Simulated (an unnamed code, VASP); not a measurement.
# Cd in VASP and in the unnamed code

```
CELL_PARAMETERS angstrom
2.88186 0.00000 0.00000
-1.44093 2.49577 0.00000
0.00000 0.00000 5.63837
ATOMIC_POSITIONS crystal
Cd 0.33333 0.66667 0.25000
Cd 0.66667 0.33333 0.75000
```

Alike in both runs: task single point; functional LDA; k mesh 13 × 13 × 6; occupations methfessel-paxton of order 1, width 0.6 eV; no spin polarisation.

```csv
,VASP,unnamed code
version,VASP 6.6.1,unnamed code
potentials or method,"VASP PAW LDA potentials, release 64 (Cd_sv_GW)","plane waves (420 eV) with PAW, scalar-relativistic"
plane-wave cutoff (eV),630,420
valence electrons in the cell,40,40
```

|  | VASP | unnamed code | unnamed code less VASP |
| --- | --- | --- | --- |
| pressure (GPa) | -0.1 | 0.0 | +0.06 |
| traceless stress, the component that is largest in VASP (GPa) | -1.71 | -1.56 | +0.148 |

The unnamed code warns that its potentials were made for another functional, while VASP's fit it. LDA's correlation is that of Perdew and Zunger in VASP and of Perdew and Wang (1992) in the unnamed code.

Run times:

- unnamed code: 2.8 s of wall time on 2 threads of an Intel Xeon Platinum 8375C (Ice Lake), started by `dft run input.yaml --threads 2 --pin off --max-ram 5120MiB --backend cpu --events-out ev --progress --plain --runs-dir out`.

Each time is that of a single run on a host shared with other jobs, which can slow it. A run may also have computed things that aren't shown. The unnamed code was a development build. These times show the scale of the cost.
